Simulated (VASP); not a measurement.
**AlCo: single point with PBE**

AlCo:

```
CELL_PARAMETERS angstrom
2.85171 0.00000 0.00000
0.00000 2.85171 0.00000
0.00000 0.00000 2.85171
ATOMIC_POSITIONS crystal
Co 0.00000 0.00000 0.00000
Al 0.50000 0.50000 0.50000
```

```json
{"Program": "VASP 6.6.1", "Task": "single point", "Functional": "PBE", "Potentials or basis": "VASP PAW PBE potentials, release 64 (Co, Al)", "Cutoff": "600 eV", "k mesh": "14 × 14 × 14", "Occupations": "gaussian, width 0.1 eV", "Spin": "no spin polarisation"}
```

The pressure is 0.0 GPa and the band gap on the k mesh is zero (bands 6 and 7 overlap by 2.63 eV).

Levels at points of the mesh, in eV from the Fermi level:
```
           k point  band 4  band 5  band 6  band 7  band 8  band 9
(0.00, 0.00, 0.00)   -0.85   -0.85   -0.85    5.94    5.94    5.94
(0.50, 0.00, 0.00)   -1.72   -1.72   -0.74    0.16    8.38   10.59
(0.50, 0.50, 0.00)   -2.69   -1.51   -1.51   -0.25    2.41    3.43
(0.50, 0.50, 0.50)   -0.21   -0.21    2.38    2.38    2.38    4.08
```

Run time: 34 s on 1 thread of Intel Xeon 8481C, with other jobs on the host, peak memory 0.17 GiB.

Caveat: the run has no spin polarisation. Spin polarisation is off, so any magnetic state and its effect on volume and gap are missing.
